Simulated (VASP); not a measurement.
Write the native input for VASP 6.6.1 that does the following.

- Task: single point
- Functional: PBE
- Potentials or basis: VASP PAW PBE potentials, release 64 (Zr_sv, F)
- Cutoff: 600 eV
- k mesh: 6 × 6 × 2
- Occupations: gaussian, width 0.1 eV
- Spin: collinear spin
- Starting moments: [1.0, 1.0, 1.0, 1.0, 1.0, 0.0] μB
- Dipole correction: no
- Further INCAR settings: ALGO = Normal; EDIFF = 1e-06; NBANDS = 46

The structure of Zr5F lies in POSCAR:

```
Zr5F
1.0
    3.1722545989      0.0000000000      0.0000000000
   -1.5861272994      2.7472530699      0.0000000000
    0.0000000000      0.0000000000     14.0790229842
Zr F
5 1
Direct
    0.6666666667      0.3333333333      0.8709413789
    0.3333333333      0.6666666667      0.6881342364
    0.6666666667      0.3333333333      0.5000000000
    0.3333333333      0.6666666667      0.3118657636
    0.6666666667      0.3333333333      0.1290586211
    0.3333333333      0.6666666667      0.0000000000
```

The cell was generated, and may not be a known phase.

The input as run:

INCAR

```
PREC = Accurate
ENCUT = 600
EDIFF = 1E-6
ISMEAR = 0
SIGMA = 0.1
LREAL = F
LASPH = T
NELM = 200
ALGO = Normal
ISIF = 2
LWAVE = F
LCHARG = T
ISPIN = 2
MAGMOM = 1 1 1 1 1 0
LORBIT = 11
LMAXMIX = 4
GGA = PE
LELF = T
LVHAR = T
NBANDS = 46
GGA_COMPAT = F
```

KPOINTS

```
Automatic mesh
0
Gamma
  6 6 2
```

Potentials or basis: VASP PAW PBE potentials, release 64 (Zr_sv, F).

Run with:

```bash
$ cat potpaw_PBE.64/Zr_sv/POTCAR potpaw_PBE.64/F/POTCAR > POTCAR
$ mpirun -np 1 vasp_std > vasp.out
```

Results of the run:

- Pressure: 0.0 GPa
- Largest force: 0.013 eV/Å
- Net moment: 0.00 μB per cell
- Valence electrons inside the program's atomic spheres: Zr 9.85, 9.84, 9.86 (each value once); F 6.05

Caveat: the k points lie up to 0.38 Å⁻¹ apart.

It took 4.3 min on 1 thread of Intel(R) Xeon(R) 6975P-C (Granite Rapids), with other jobs on the host, peak memory 0.42 GiB.
